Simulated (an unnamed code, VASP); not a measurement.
One calculation of Os3N2, two programs

```
Os N
1.0
     3.03791    0.00000    0.00000
    -1.51895    2.63090    0.00000
     0.00000    0.00000    9.58465
Os N
3 2
Direct
  0.00000 0.00000 0.00000
  0.33333 0.66667 0.77047
  0.66667 0.33333 0.22953
  0.33333 0.66667 0.30569
  0.66667 0.33333 0.69431
```

Alike in both runs: task relaxation of cell and atoms; functional PBE; k mesh 12 × 12 × 4; occupations gaussian, width 0.1 eV; no spin polarisation.

|  | VASP | unnamed code |
| --- | --- | --- |
| version | VASP 6.6.1 | unnamed code |
| potentials or method | VASP PAW PBE potentials, release 64 (Os, N) | scalar-relativistic, plane waves, PAW |
| plane-wave cutoff (eV) | 600 | 420 |
| valence electrons in the cell | 34 | 58 |

```tsv
	VASP	unnamed code	unnamed code less VASP
gap on the k mesh at the Fermi level, each at its own relaxed structure (eV)	none	none	-
relaxed volume (Å³/atom)	15.40	15.32	-0.081
relaxed length of the cell vector where the two differ most in proportion (Å)	3.044	3.038	-0.0065
```

A gap of «none» marks a metal or a gap that the smearing closes. VASP's potentials hold 34 valence electrons a cell and the unnamed code's 58, so a difference there can come from the potentials and not from the codes.

Neither program's run includes spin-orbit coupling.

How long it took:

- unnamed code: 20 s of wall time on 1 thread of an Arm Neoverse V2, started by `dft run input.yaml --threads 1 --pin off --max-ram 2560MiB --backend cpu --events-out ev --progress --plain --runs-dir out`.

Each time is that of a single run on a shared host, so it is rough. The unnamed code's time covers its whole relaxation, of 2 steps. The unnamed code was a development build.
